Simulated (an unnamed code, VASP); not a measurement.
## Re2Te in VASP and in the unnamed code

```
CELL_PARAMETERS angstrom
4.94570 0.00000 0.00000
0.00000 6.03619 0.00000
0.00000 0.00000 3.76819
ATOMIC_POSITIONS crystal
Re 0.20040 0.37870 0.00000
Re 0.79960 0.62130 0.00000
Re 0.70040 0.12130 0.50000
Re 0.29960 0.87870 0.50000
Te 0.00000 0.00000 0.00000
Te 0.50000 0.50000 0.50000
```

Alike in both runs: task relaxation of cell and atoms; functional PBE; k mesh 4 × 4 × 4; occupations gaussian, width 0.1 eV; no spin polarisation.

|  | VASP | unnamed code |
| --- | --- | --- |
| version | VASP 6.6.1 | unnamed code |
| potentials or method | VASP PAW PBE potentials, release 64 (Re, Te) | scalar-relativistic, plane waves, PAW |
| plane-wave cutoff (eV) | 600 | 420 |
| valence electrons in the cell | 40 | 92 |

|  | VASP | unnamed code | unnamed code less VASP |
| --- | --- | --- | --- |
| gap on the k mesh at the Fermi level, each at its own relaxed structure (eV) | none | none | - |
| relaxed volume (Å³/atom) | 20.72 | 17.11 | -3.614 |
| relaxed length of the cell vector where the two differ most in proportion (Å) | 3.606 | 2.987 | -0.6191 |

A gap of «none» marks a metal or a gap that the smearing closes. One of these differences is far larger than is usual between the two programs; its cause wasn't traced. VASP's potentials hold 40 valence electrons a cell and the unnamed code's 92, so a difference there can come from the potentials and not from the codes.

The k mesh is coarse, so the values compare programs but aren't converged. Neither program's run includes spin-orbit coupling.

Time and hardware:

- unnamed code: 98 s of wall time on 1 thread of an Intel Xeon 6975P-C (Granite Rapids), started by `dft run input.yaml --threads 1 --pin off --max-ram 2560MiB --backend cpu --events-out ev --progress --plain --runs-dir out`.

Each run was timed once on a host shared with other jobs, which can slow it. The unnamed code's time covers its whole relaxation, of 21 steps. The unnamed code was a development build.
